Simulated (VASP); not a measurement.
# W2O (P3m1) in VASP: further runs

W2O is run at these levels: PBE; tasks: single point, relaxation of cell and atoms.

Everything below comes from runs of VASP 6.6.1. Logs are shortened: lines on timing, memory, paths and dates and some standing lists are left out, and cuts for length are marked.

### 1 The cell of the first run

It takes space group P3m1 (No. 156, trigonal). The conventional cell has a = 2.820 Å, b = 2.820 Å, c = 13.185 Å, α = 90.00°, β = 90.00°, γ = 120.00°. W (site symmetry 3m) has 3 O at 2.05 Å within 2.7 Å. W (site symmetry 3m) has 12 W at 2.82 to 2.96 Å and 1 O at 3.70 Å within 3.8 Å. Within 2.7 Å of W (site symmetry 3m) lie 3 O at 2.04 Å. W (site symmetry 3m) has 12 W at 2.82 to 2.96 Å within 3.7 Å. Within 2.7 Å of O (site symmetry 3m) lie 3 W at 2.05 Å. Within 2.7 Å of O (site symmetry 3m) lie 3 W at 2.04 Å.

The cell was generated, and may not be a known phase.

### 2 Single point, PBE

INCAR reads:

```
PREC = Accurate ; ENCUT = 520
EDIFF = 1E-6 ; ISMEAR = 0
SIGMA = 0.1 ; LREAL = F
LASPH = T ; NELM = 80
ALGO = Normal ; ISIF = 2
LWAVE = F ; LCHARG = F
GGA = PE ; NBANDS = 43
```

KPOINTS reads:

```
regular mesh
0
Gamma
  12 12 4
```

POSCAR reads:

```
W2O
1.0
    2.8196784067      0.0000000000      0.0000000000
   -1.4098392033      2.4419131307      0.0000000000
    0.0000000000      0.0000000000     13.1849789678
W O
4 2
Direct
    0.3333333333      0.6666666667      0.6468768418
    0.6666666667      0.3333333333      0.4599800210
    0.6666666667      0.3333333333      0.0893938397
    0.3333333333      0.6666666667      0.2728566660
    0.6666666667      0.3333333333      0.7409467157
    0.0000000000      0.0000000000      0.9965365058
```

Potentials or basis: VASP PAW PBE potentials, release 64 (W_sv, O).

Started as:

```bash
> cat potpaw_PBE.64/W_sv/POTCAR potpaw_PBE.64/O/POTCAR > POTCAR
> mpirun -np 1 vasp_std > vasp.out
```

OUTCAR:

```text
PREC = Accurate
   ENCUT = 520
   EDIFF = 1E-6
   ISMEAR = 0
   LREAL = F
   LASPH = T
   NELM = 80
   ISIF = 2
   GGA = PE

 ion  position               nearest neighbor table
   1  0.333  0.667  0.647-   5 2.05   5 2.05   5 2.05   2 2.95   2 2.95   2 2.95
   2  0.667  0.333  0.460-   1 2.95   1 2.95   1 2.95   4 2.96   4 2.96   4 2.96
   3  0.667  0.333  0.089-   6 2.04   6 2.04   6 2.04   4 2.92   4 2.92   4 2.92
   4  0.333  0.667  0.273-   3 2.92   3 2.92   3 2.92   2 2.96   2 2.96   2 2.96
   5  0.667  0.333  0.741-   1 2.05   1 2.05   1 2.05
   6  0.000  0.000  0.997-   3 2.04   3 2.04   3 2.04

  LATTYP: Found a hexagonal cell.
 ALAT       =     2.8196784067
 C/A-ratio  =     4.6760577151

  Lattice vectors:

 A1 = (   2.8196784067,   0.0000000000,   0.0000000000)
 A2 = (  -1.4098392033,   2.4419131307,   0.0000000000)
 A3 = (   0.0000000000,   0.0000000000,  13.1849789678)

Analysis of symmetry for initial positions (statically):
=====================================================================
 Subroutine PRICEL returns:
 Original cell was already a primitive cell.

 Routine SETGRP: Setting up the symmetry group for a
 hexagonal supercell.

 Subroutine GETGRP returns: Found  6 space group operations
 (whereof  6 operations were pure point group operations)
 out of a pool of 24 trial point group operations.

The static configuration has the point symmetry C_3v.

Analysis of symmetry for dynamics (positions and initial velocities):
=====================================================================
 Subroutine PRICEL returns:
 Original cell was already a primitive cell.

 Routine SETGRP: Setting up the symmetry group for a
 hexagonal supercell.

 Subroutine GETGRP returns: Found  6 space group operations
 (whereof  6 operations were pure point group operations)
 out of a pool of 24 trial point group operations.

The dynamic configuration has the point symmetry C_3v.

 Subroutine INISYM returns: Found  6 space group operations
 (whereof  6 operations are pure point group operations),
 and found     1 'primitive' translations

----------------------------------------------------------------------------------------

                                     Primitive cell

  volume of cell :      90.7840

  direct lattice vectors                    reciprocal lattice vectors
     2.819678407  0.000000000  0.000000000     0.354650373  0.204757489  0.000000000
    -1.409839203  2.441913131  0.000000000     0.000000000  0.409514977  0.000000000
     0.000000000  0.000000000 13.184978968     0.000000000  0.000000000  0.075843883

  length of vectors
     2.819678407  2.819678407 13.184978968     0.409514977  0.409514977  0.075843883

  position of ions in fractional coordinates (direct lattice)
     0.333333333  0.666666667  0.646876842
     0.666666667  0.333333333  0.459980021
     0.666666667  0.333333333  0.089393840
     0.333333333  0.666666667  0.272856666
     0.666666667  0.333333333  0.740946716
     0.000000000  0.000000000  0.996536506

  ion indices of the primitive-cell ions
   primitive index   ion index
                 1           1
                 2           2
                 3           3
                 4           4
                 5           5
                 6           6

----------------------------------------------------------------------------------------

 KPOINTS: regular mesh

Automatic generation of k-mesh.
 Grid dimensions read from file:
 generate k-points for:   12   12    4

 Generating k-lattice:

  Cartesian coordinates                     Fractional coordinates (reciprocal lattice)
     0.029554198  0.017063124  0.000000000     0.083333333  0.000000000  0.000000000
     0.000000000  0.034126248  0.000000000     0.000000000  0.083333333  0.000000000
     0.000000000  0.000000000  0.018960971     0.000000000  0.000000000  0.250000000

  Length of vectors
     0.034126248  0.034126248  0.018960971

  Shift w.r.t. Gamma in fractional coordinates (k-lattice)
     0.000000000  0.000000000  0.000000000

 Subroutine IBZKPT returns following result:
 ===========================================

 Found     69 irreducible k-points:

 Following reciprocal coordinates:
            Coordinates               Weight
  0.000000  0.000000  0.000000      1.000000
  0.083333  0.000000  0.000000      6.000000
  0.166667  0.000000  0.000000      6.000000
  0.250000  0.000000  0.000000      6.000000
  0.333333  0.000000  0.000000      6.000000
  0.416667  0.000000  0.000000      6.000000
[... 16 lines left out ...]
  0.166667  0.000000  0.250000      6.000000
  0.000000  0.166667  0.250000      6.000000
 [... further k-points ...]
   k-points           NKPTS =     69   k-points in BZ     NKDIM =     69   number of bands    NBANDS=     43
   number of dos      NEDOS =    301   number of ions     NIONS =      6
   total plane-waves  NPLWV =  56448
   dimension x,y,z NGX =    24 NGY =   24 NGZ =   98
[... 37 lines left out ...]
  Thomas-Fermi vector in A             =   2.600007
   LORBIT       =      0    0 simple, 1 ext, 2 COOP (PROOUT), +10 PAW based schemes
   GGA     = PE    functional components
   LHFCALC =     F    Hartree Fock is set to
   AEXX    =    0.0000 exact exchange contribution
   IVDW    =     0    specifies the selected vdW correction
   LEPSILON=     F    determine dielectric tensor
   LRPA    =     F    only Hartree local field effects (RPA)
 non-spin polarized calculation
 Gauss-broadening in eV      SIGMA  =   0.10
  energy-cutoff  :      520.00
  volume of cell :       90.78
 maximum number of plane-waves:      2468
 NGX is ok and might be reduce to    24

 number of electron      68.0000015 magnetization

 Free energy of the ion-electron system (eV)
  ---------------------------------------------------
  ext. energy  EPLUGINS =         0.00000000
  ---------------------------------------------------
  free energy    TOTEN  =       -65.58086892 eV

  energy without entropy =      -65.56883861  energy(sigma->0) =      -65.57485376

 E-fermi :   7.6701     XC(G=0): -11.9834

 val. band max:        7.6571796160   @ k =   0.0833   0.0833   0.0000
 cond. band min:       7.7098050322   @ k =   0.4167   0.0000   0.5000
 fundamental gap:      0.0526254162
 Fermi energy:         7.6701338589

 k-point     1 :       0.0000    0.0000    0.0000
  band No.  band energies     occupation
      1     -67.0268      2.00000
      2     -66.7740      2.00000
      3     -66.2747      2.00000
      4     -66.1854      2.00000
      5     -31.3558      2.00000
      6     -31.1089      2.00000
[... 35 lines left out ...]
     42      10.9351      0.00000
     43      10.9351      0.00000

 k-point     2 :       0.0833    0.0000    0.0000
  band No.  band energies     occupation
      1     -67.0211      2.00000
      2     -66.7684      2.00000
      3     -66.2692      2.00000
      4     -66.1802      2.00000
      5     -31.3394      2.00000
      6     -31.0929      2.00000
[... 35 lines left out ...]
     42      10.9313      0.00000
     43      10.9419      0.00000

 k-point     3 :       0.1667    0.0000    0.0000
  band No.  band energies     occupation
      1     -67.0054      2.00000
      2     -66.7528      2.00000
      3     -66.2540      2.00000
      4     -66.1661      2.00000
      5     -31.2955      2.00000
      6     -31.0842      2.00000
[... 35 lines left out ...]
     42      10.9584      0.00000
     43      11.0194      0.00000

 k-point     4 :       0.2500    0.0000    0.0000
  band No.  band energies     occupation
      1     -66.9839      2.00000
      2     -66.7316      2.00000
      3     -66.2332      2.00000
      4     -66.1467      2.00000
      5     -31.3613      2.00000
      6     -31.2270      2.00000
[... 863 lines left out ...]
     42      10.9309      0.00000
     43      10.9518      0.00000

 k-point    23 :       0.1667    0.0000    0.2500
  band No.  band energies     occupation
      1     -67.0054      2.00000
      2     -66.7528      2.00000
      3     -66.2540      2.00000
      4     -66.1661      2.00000
      5     -31.2955      2.00000
      6     -31.0842      2.00000
[... 35 lines left out ...]
     42      10.9571      0.00000
     43      11.1161      0.00000

 k-point    24 :       0.0000    0.1667    0.2500
  band No.  band energies     occupation
      1     -67.0054      2.00000
      2     -66.7528      2.00000
      3     -66.2540      2.00000
      4     -66.1661      2.00000
      5     -31.2955      2.00000
      6     -31.0842      2.00000
[... 35 lines left out ...]
     42      10.9578      0.00000
     43      11.0329      0.00000

 [... further k-points ...]

------------------------ aborting loop because EDIFF is reached ----------------------------------------

  FORCE on cell =-STRESS in cart. coord.  units (eV):
  Direction    XX          YY          ZZ          XY          YZ          ZX
  --------------------------------------------------------------------------------------
  -------------------------------------------------------------------------------------
  Total        0.6611249      0.6611249      0.5367287      0.0000000      0.0000000      0.0000000
  in kB       11.6676889     11.6676889      9.4723160      0.0000000      0.0000000      0.0000000
  external PRESSURE =      10.9358979 kB  Pullay stress =       0.0000000 kB

 VOLUME and BASIS-vectors are now :
 -----------------------------------------------------------------------------
  energy-cutoff  :      520.00
  volume of cell :       90.78
      direct lattice vectors                 reciprocal lattice vectors
     2.819678407  0.000000000  0.000000000     0.354650373  0.204757489  0.000000000
    -1.409839203  2.441913131  0.000000000     0.000000000  0.409514977  0.000000000
     0.000000000  0.000000000 13.184978968     0.000000000  0.000000000  0.075843883

 POSITION                                       TOTAL-FORCE (eV/Angst)
 -----------------------------------------------------------------------------------
     -0.00000      1.62794      8.52906         0.000000     -0.000000     -0.180360
      1.40984      0.81397      6.06483         0.000000     -0.000000      0.001267
      1.40984      0.81397      1.17866        -0.000000     -0.000000      0.180766
     -0.00000      1.62794      3.59761         0.000000      0.000000      0.002542
      1.40984      0.81397      9.76937         0.000000      0.000000      0.195580
      0.00000      0.00000     13.13931        -0.000000     -0.000000     -0.199794
 -----------------------------------------------------------------------------------
    total drift:                               -0.000000      0.000000      0.000515

  FREE ENERGIE OF THE ION-ELECTRON SYSTEM (eV)
  ---------------------------------------------------
  free  energy   TOTEN  =       -65.5808689201 eV

  energy  without entropy=      -65.5688386060  energy(sigma->0) =      -65.57485376
```

It took 2.3 min on 1 thread of Intel Xeon 6975P-C (Granite Rapids), shared host; peak memory 0.35 GiB.

Results:

```
Free energy            : -65.5809 eV
Pressure               : 1.1 GPa
Largest force          : 0.200 eV/Å
Band gap on the k mesh : zero (bands 34 and 35 overlap by 0.43 eV)
```

Forces in eV/Å, atoms in the order of the input:
```
W    0.000  0.000 -0.180
W    0.000  0.000  0.001
W    0.000  0.000  0.181
W    0.000  0.000  0.003
O    0.000  0.000  0.196
O    0.000  0.000 -0.200
```

Levels at points of the mesh, in eV from the Fermi level:
| k point | band 32 | band 33 | band 34 | band 35 | band 36 | band 37 |
| --- | --- | --- | --- | --- | --- | --- |
| (0.00, 0.00, 0.00) | -0.54 | -0.28 | -0.23 | -0.23 | 0.35 | 0.35 |
| (0.50, 0.00, 0.00) | -0.75 | 0.07 | 0.20 | 0.27 | 1.72 | 3.62 |
| (0.00, 0.00, 0.50) | -0.60 | -0.23 | -0.23 | -0.23 | 0.35 | 0.35 |
| (0.50, 0.00, 0.50) | -0.76 | 0.07 | 0.20 | 0.26 | 1.72 | 3.63 |

Caveat: spin-orbit coupling is left out, which moves the levels of the heavy elements.

### 3 Single point, PBE

INCAR reads:

```
PREC     = Accurate       # precision mode
ENCUT    = 600            # plane-wave cutoff, eV
EDIFF    = 1E-6           # SCF threshold, eV
ISMEAR   = 0              # smearing method
SIGMA    = 0.2            # smearing width, eV
LREAL    = False          # projectors in reciprocal space
LASPH    = True           # aspherical terms in the spheres
NELM     = 120            # most SCF steps
ALGO     = Normal         # electronic algorithm
ISIF     = 2              # what is computed and relaxed
LWAVE    = False          # write WAVECAR
LCHARG   = False          # write CHGCAR
GGA      = PE             # functional
NBANDS   = 24             # bands
GGA_COMPAT= False
```

KPOINTS reads:

```
Automatic mesh
0
Gamma
  7 7 3
```

POSCAR reads:

```
W2O
1.0
    2.8200844169     -0.0000000027      0.0000000000
   -1.4100422061      2.4422647473      0.0000000000
    0.0000000000      0.0000000000      6.6982820166
W O
2 1
Direct
    0.3333333333      0.6666666667      0.8883978193
    0.3333333333      0.6666666667      0.5048465932
    0.0000000000      0.0000000000      0.0774432575
```

Potentials or basis: VASP PAW PBE potentials, release 64 (W_sv, O).

Started as:

```bash
> cat potpaw_PBE.64/W_sv/POTCAR potpaw_PBE.64/O/POTCAR > POTCAR
> mpirun -np 1 vasp_std > vasp.out
```

Wall time 21 s (1 thread of Intel Xeon 8481C, shared host); peak memory 0.19 GiB.

The run converged. Its results:

- Free energy: -30.8040 eV
- Pressure: 0.5 GPa
- Largest force: 0.182 eV/Å
- Band gap on the k mesh: zero (bands 17 and 18 overlap by 0.57 eV)

Forces on the atoms (eV/Å):
```
W    0.000  0.000 -0.115
W    0.000  0.000 -0.068
O    0.000  0.000  0.182
```

Stress tensor (GPa, compression positive):
```
0.21 0.00 0.00
0.00 0.21 0.00
0.00 0.00 1.15
```

Levels at points of the mesh, in eV from the Fermi level:
```tsv
k point	band 13	band 14	band 15	band 16	band 17	band 18	band 19	band 20	band 21	band 22
(0.00, 0.00, 0.00)	-4.91	-3.34	-1.35	-0.20	-0.20	0.24	0.24	1.44	2.32	2.32
```

Caveat: the k points lie up to 0.37 Å⁻¹ apart, too coarse for converged energies and pressures of a metal; spin-orbit coupling is left out, which moves the levels of the heavy elements.

### 4 Relaxation of cell and atoms, PBE

This run uses another cell than the first one, of 14.81 Å³/atom.

INCAR reads:

```
PREC     = Accurate       # precision mode
ENCUT    = 600            # plane-wave cutoff, eV
EDIFF    = 1E-6           # SCF threshold, eV
ISMEAR   = 0              # smearing method
SIGMA    = 0.1            # smearing width, eV
LREAL    = False          # projectors in reciprocal space
LASPH    = True           # aspherical terms in the spheres
NELM     = 80             # most SCF steps
ALGO     = Fast           # electronic algorithm
ISIF     = 3              # what is computed and relaxed
LWAVE    = False          # write WAVECAR
LCHARG   = False          # write CHGCAR
GGA      = PE             # functional
IBRION   = 2              # ionic algorithm
NSW      = 100            # ionic steps
EDIFFG   = -0.01          # ionic threshold
```

KPOINTS reads:

```
Automatic mesh
0
Gamma
  12 12 4
```

POSCAR reads:

```
W2O
1.0
    2.8173965666      0.0000000000      0.0000000000
   -1.4086982833      2.4399369992      0.0000000000
    0.0000000000      0.0000000000     12.9256102651
W O
4 2
Direct
    0.3333333333      0.6666666667      0.6526983337
    0.6666666667      0.3333333333      0.4619974789
    0.6666666667      0.3333333333      0.0834659814
    0.3333333333      0.6666666667      0.2709377573
    0.6666666667      0.3333333333      0.7488732138
    0.0000000000      0.0000000000      0.9886178248
```

Started as:

```bash
> cat potpaw_PBE.64/W_sv/POTCAR potpaw_PBE.64/O/POTCAR > POTCAR
> mpirun -np 1 vasp_std > vasp.out
```

Wall time 64 min (1 thread of Oxide Virtual Turin-like, shared host); peak memory 0.38 GiB.

It converged, with:

```
Free energy                           : -65.5857 eV
Relaxed volume                        : 14.88 Å³/atom
Relaxed cell                          : a = 2.823 Å, b = 2.823 Å, c = 12.936 Å, α = 90.00°, β = 90.00°, γ = 120.00°
Space group after relaxing (to 0.1 Å) : P3m1 (No. 156)
Energy gained by relaxing             : 0.4 meV/atom
Ionic steps                           : 23
Pressure after relaxing               : 0.0 GPa
Largest force after relaxing          : 0.007 eV/Å
Band gap on the k mesh                : zero (bands 34 and 35 overlap by 0.43 eV)
```

Forces on the atoms (eV/Å):
```
W    0.000  0.000 -0.001
W    0.000  0.000 -0.006
W    0.000  0.000 -0.001
W    0.000  0.000  0.007
O    0.000  0.000 -0.006
O    0.000  0.000  0.006
```

Step by step:
```csv
step,energy change (eV),largest force (eV/Å),pressure (GPa),volume (Å³)
1,0.0000,0.1879,1.27,88.85
2,0.0185,0.5439,-4.04,90.37
3,-0.0022,0.0259,-0.05,89.22
4,-0.0023,0.0142,-0.01,89.19
5,-0.0023,0.0143,-0.01,89.19
6,-0.0023,0.0108,0.03,89.18
7,-0.0023,0.0110,0.04,89.18
8,-0.0023,0.0164,0.02,89.20
9,-0.0023,0.0267,-0.03,89.22
10,-0.0023,0.0273,-0.05,89.22
11,-0.0023,0.0258,-0.06,89.24
12,-0.0023,0.0249,-0.08,89.27
13,-0.0023,0.0228,-0.07,89.26
14,-0.0023,0.0264,0.01,89.25
15,-0.0023,0.0171,0.01,89.25
16,-0.0024,0.0157,0.04,89.24
17,-0.0024,0.0179,0.05,89.24
18,-0.0024,0.0168,0.06,89.24
19,-0.0024,0.0148,0.03,89.27
20,-0.0024,0.0184,-0.14,89.32
21,-0.0024,0.0143,-0.12,89.29
22,-0.0024,0.0147,-0.05,89.28
23,-0.0024,0.0070,-0.01,89.28
```

Final structure:
```
W O
1.0
     2.82300    0.00000    0.00000
    -1.41150    2.44479    0.00000
     0.00000    0.00000   12.93622
W O
4 2
Direct
  0.33333 0.66667 0.65224
  0.66667 0.33333 0.46177
  0.66667 0.33333 0.08403
  0.33333 0.66667 0.27101
  0.66667 0.33333 0.74862
  0.00000 0.00000 0.98891
```

Levels at points of the mesh, in eV from the Fermi level:
| k point | band 31 | band 32 | band 33 | band 34 | band 35 | band 36 | band 37 | band 38 |
| --- | --- | --- | --- | --- | --- | --- | --- | --- |
| (0.00, 0.00, 0.00) | -0.60 | -0.57 | -0.25 | -0.23 | -0.23 | 0.35 | 0.35 | 0.47 |
| (0.50, 0.00, 0.00) | -1.64 | -0.74 | 0.07 | 0.20 | 0.26 | 1.71 | 3.60 | 4.23 |
| (0.00, 0.00, 0.50) | -0.60 | -0.60 | -0.23 | -0.23 | -0.19 | 0.35 | 0.35 | 0.47 |
| (0.50, 0.00, 0.50) | -1.62 | -0.76 | 0.07 | 0.20 | 0.26 | 1.70 | 3.61 | 4.24 |

Caveat: spin-orbit coupling is left out, which moves the levels of the heavy elements.

### 5 Overview

```csv
task,cell,k mesh,cutoff (eV),smearing,gap on the mesh (eV),pressure (GPa),largest force (eV/Å)
single point,"a = 2.820, b = 2.820, c = 13.185 Å, angles 90.0, 90.0, 120.0°, 6 atoms, atomic positions A",12 × 12 × 4,520,gaussian 0.1 eV,none,1.1,0.20
single point,"a = 2.820, b = 2.820, c = 6.698 Å, angles 90.0, 90.0, 120.0°, 3 atoms, atomic positions B",7 × 7 × 3,600,gaussian 0.2 eV,none,0.5,0.18
relaxation of cell and atoms,"relaxed from a = 2.817, b = 2.817, c = 12.926 Å, angles 90.0, 90.0, 120.0°, 6 atoms, atomic positions C",12 × 12 × 4,600,gaussian 0.1 eV,none,0.0,0.01
```

Alike in all rows: level PBE; potentials or basis VASP PAW PBE potentials, release 64 (W_sv, O); no spin polarisation.

Caveats: some runs use coarse meshes; spin-orbit coupling is left out, which moves the levels of the heavy elements.

Total energies depend on the potentials used, so only differences within one code and one set of settings carry meaning.

The gap in the log of VASP goes by the Fermi energy; the results here count the filled bands.